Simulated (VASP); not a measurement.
Set up this calculation in VASP 6.6.1, as the native input.

* Task: single point
* Functional: PBEsol
* Potentials or basis: VASP PAW PBE potentials, release 64 (Ti_sv)
* Cutoff: 500 eV
* k mesh: 18 × 18 × 16
* Occupations: fermi-dirac, width 0.1 eV
* Spin: no spin polarisation
* Dipole correction: no
* Further INCAR settings: ALGO = Normal; EDIFF = 1e-06; NBANDS = 12

The structure of Ti lies in POSCAR:

```
Ti
1.0
    2.4160838617      0.0000000000      0.0000000000
   -1.2080419308      2.0923900019      0.0000000000
    0.0000000000      0.0000000000      2.3662995862
Ti
1
Direct
    0.0000000000      0.0000000000      0.0000000000
```

This isn't the form of Ti at room conditions, which is hcp.

One way to write it, as run:

INCAR

```
PREC     = Accurate       # precision mode
ENCUT    = 500            # plane-wave cutoff, eV
EDIFF    = 1E-6           # SCF threshold, eV
ISMEAR   = -1             # smearing method
SIGMA    = 0.1            # smearing width, eV
LREAL    = F              # projectors in reciprocal space
LASPH    = T              # aspherical terms in the spheres
NELM     = 120            # most SCF steps
ALGO     = Normal         # electronic algorithm
ISIF     = 2              # what is computed and relaxed
LWAVE    = F              # write WAVECAR
LCHARG   = F              # write CHGCAR
GGA      = PS             # functional
NBANDS   = 12             # bands
GGA_COMPAT= F
```

KPOINTS

```
Automatic mesh
0
Gamma
  18 18 16
```

Potentials or basis: VASP PAW PBE potentials, release 64 (Ti_sv).

The run is started by

```console
$ cat potpaw_PBE.64/Ti_sv/POTCAR > POTCAR
$ mpirun -np 1 vasp_std > vasp.out
```

Results of the run:

```yaml
Pressure: 62.4 GPa
Band_gap_on_the_k_mesh: zero (bands 6 and 7 overlap by 1.23 eV)
```

Caveat: the cell stands under pressure; the PAW data sets were made with another functional, which shifts forces and pressure a little.

Wall time 42 s on 1 thread of Intel Xeon 8481C, on a shared host, peak memory 0.16 GiB.
